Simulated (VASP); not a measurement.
Runs of VASP 6.6.1 on HfB2. The structure is that of space group P6/mmm (No. 191), or close to it. The cells are those of the table. 

```tsv
task	cell	cutoff (eV)	gap on the mesh (eV)	pressure (GPa)
relaxation of shape and atoms at fixed volume	relaxed from a = 3.021, b = 3.021, c = 3.325 Å, angles 90.0, 90.0, 120.0°, 3 atoms	600	none	40.8
single point	a = 3.086, b = 3.086, c = 3.405 Å, angles 90.0, 90.0, 120.0°, 3 atoms	520	none	17.1
single point	a = 3.236, b = 3.236, c = 3.623 Å, angles 90.0, 90.0, 120.0°, 3 atoms	520	none	-20.1
single point	a = 3.173, b = 3.173, c = 3.528 Å, angles 90.0, 90.0, 120.0°, 3 atoms	520	none	-7.4
single point	a = 3.145, b = 3.145, c = 3.487 Å, angles 90.0, 90.0, 120.0°, 3 atoms	520	none	(a)
```

Alike in all rows: level PBE; potentials or basis VASP PAW PBE potentials, release 64 (Hf_pv, B); no spin polarisation; k mesh 15 × 15 × 12; smearing gaussian 0.1 eV.

Q: Estimate the missing entries.

A: (a) -0.4.

Caveats: spin-orbit coupling is left out, which moves the levels of the heavy elements; the cell stands under tension (at least some runs); the cell stands under pressure (at least some runs).

A k mesh can miss the band edges, and the runs leave out spin-orbit coupling on Hf.

A gap of «none» marks levels without a gap at the run's occupations.

Wall time of the runs with 3 atoms in the input: PBE cell relaxation, 83 s; PBE single point (4 runs), 89 s to 2.2 min each. They ran on one MPI rank of AMD EPYC 7R43 (Zen 3). Launch command: `mpirun -np 1 vasp_std > vasp.out`. Each time covers all that its run computed. The hosts were shared with other jobs.
